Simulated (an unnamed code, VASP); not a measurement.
One calculation of AgCl, two programs

Contents of INCAR:

```
SYSTEM = AgCl
  PREC = Accurate
  ENCUT = 520
  EDIFF = 1E-6
  ISMEAR = 0
  SIGMA = 0.05
  LREAL = .False.
  LASPH = .True.
  NELM = 60
  ALGO = Normal
  ISIF = 2
  LWAVE = .False.
  LCHARG = .True.
  GGA = PS
  LELF = .True.
  LVHAR = .True.
  NBANDS = 26
```

The input KPOINTS:

```
Automatic mesh
0
Gamma
  10 10 6
  0 0 0
```

POSCAR

```
AgCl
1.0
    3.4087752082      0.0000000000      0.0000000000
    0.0000000000      3.3311591989      0.0000000000
    0.0000000000      0.0000000000      6.6623183978
Ag Cl
2 2
Direct
    0.0000000000      0.0000000000      0.0000000000
    0.0000000000      0.0000000000      0.5000000000
    0.3213834991      0.5000000000      0.2500000000
    0.6786165009      0.5000000000      0.7500000000
```

Input for the unnamed code:

```yaml
crystal:
  lattice:
    - [3.4087752082, 0.0, 0.0]
    - [0.0, 3.3311591989, 0.0]
    - [0.0, 0.0, 6.6623183978]
  atoms:
    - { symbol: Ag, position: [0.0, 0.0, 0.0] }
    - { symbol: Ag, position: [0.0, 0.0, 0.5] }
    - { symbol: Cl, position: [0.3213834991, 0.5, 0.25] }
    - { symbol: Cl, position: [0.6786165009, 0.5, 0.75] }
basis:
  ecutwfc: 420
kpoints:
  mp_grid: { grid: [10, 10, 6] }
hamiltonian:
  xc: pbesol
scf:
  occupations: { method: gaussian, width: 0.05 }
output:
  forces: true
  stress: true
  eigenvalues: true
  write_density: true
  write_potential: true
  elf: true
  volumetric_format: npy
```

Change from the starting cell: mode 1 frozen in at -0.595 Å, normal strain along x +0.0233.

Alike in both runs: task single point; functional PBEsol; k mesh 10 × 10 × 6; occupations gaussian, width 0.05 eV; no spin polarisation.

|  | VASP | unnamed code |
| --- | --- | --- |
| version | VASP 6.6.1 | unnamed code |
| potentials or method | VASP PAW PBE potentials, release 64 (Ag, Cl) | scalar-relativistic, plane waves, PAW |
| plane-wave cutoff (eV) | 520 | 420 |
| valence electrons in the cell | 36 | 52 |

VASP gave:

```
gap on the k mesh at the Fermi level (eV)                     : 0.57
least direct gap on the mesh (eV)                             : 0.62
pressure (GPa)                                                : 3.9
traceless stress, the component that is largest in VASP (GPa) : 2.00
rms of the force components (eV/Å)                            : 0.093
```

Q: What did the unnamed code give for the same quantities?

A: gap on the k mesh at the Fermi level (eV): 0.57; least direct gap on the mesh (eV): 0.62; pressure (GPa): 4.0; traceless stress, the component that is largest in VASP (GPa): 2.02; rms of the force components (eV/Å): 0.095.

VASP's potentials were made for PBE, not for PBEsol. Atom by atom the forces differ by 0.002 eV/Å (rms over components). The functional is the same, so the differences come from potentials, cutoffs and numerics. VASP's potentials hold 36 valence electrons a cell and the unnamed code's 52, so a difference there can come from the potentials and not from the codes.

Run times:

|  | unnamed code | VASP |
| --- | --- | --- |
| wall time | 34 s | not given |
| run on | 1 thread | 1 core |
| processor | Arm Neoverse N1 | Intel Xeon 6975P-C (Granite Rapids) |
| launch command | `dft run input.yaml --threads 1 --pin off --max-ram 2048MiB --backend cpu --events-out ev --progress --plain --runs-dir out` | `mpirun -np 1 vasp_std > vasp.out` |

Each time is that of a single run on a host shared with other jobs, which can slow it. A time includes anything else that the run computed. The unnamed code was a development build.
